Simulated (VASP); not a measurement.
Wanted: the native input for a VASP 6.6.1 run.

| Property | Result |
| --- | --- |
| Task | single point |
| Functional | LDA |
| Potentials or basis | VASP PAW LDA potentials, release 64 (Sn_d, S, Te) |
| Cutoff | 520 eV |
| k mesh | 12 × 12 × 1 |
| Occupations | fermi-dirac, width 0.02 eV |
| Spin | no spin polarisation |
| Dipole correction | yes |
| Further INCAR settings | ALGO = Normal; EDIFF = 1e-06; NBANDS = 20 |

The structure of SnTeS lies in POSCAR:

```
SnTeS
1.0
    3.7974974353      0.0000000000      0.0000000000
   -1.8987487177      3.2887292498      0.0000000000
    0.0000000000      0.0000000000     30.1487448496
Sn S Te
1 1 1
Direct
    0.0000000000      0.0000000000      0.3036282218
    0.3333333333      0.6666666667      0.3503247345
    0.6666666667      0.3333333333      0.2416067141
```

The input as run:

INCAR

```
  PREC = Accurate
  ENCUT = 520
  EDIFF = 1E-6
  ISMEAR = -1
  SIGMA = 0.02
  LREAL = False
  LASPH = True
  NELM = 100
  ALGO = Normal
  ISIF = 2
  LWAVE = False
  LCHARG = False
  LDIPOL = True
  IDIPOL = 3
  DIPOL = 0.5 0.5 0.299
  NBANDS = 20
```

KPOINTS

```
Automatic mesh
0
Gamma
  12 12 1
```

Potentials or basis: VASP PAW LDA potentials, release 64 (Sn_d, S, Te).

Command:

```console
$ cat potpaw_LDA.64/Sn_d/POTCAR potpaw_LDA.64/S/POTCAR potpaw_LDA.64/Te/POTCAR > POTCAR
$ mpirun -np 1 vasp_std > vasp.out
```

Results of the run:

```yaml
Largest_force: 0.025 eV/Å
Band_gap_on_the_k_mesh: zero (bands 13 and 14 overlap by 0.63 eV)
```

Caveat: spin-orbit coupling is left out, which moves the levels of the heavy elements.

Run time: 5.6 min on 1 thread of Intel Xeon 8259CL (shared host), peak memory 0.43 GiB.
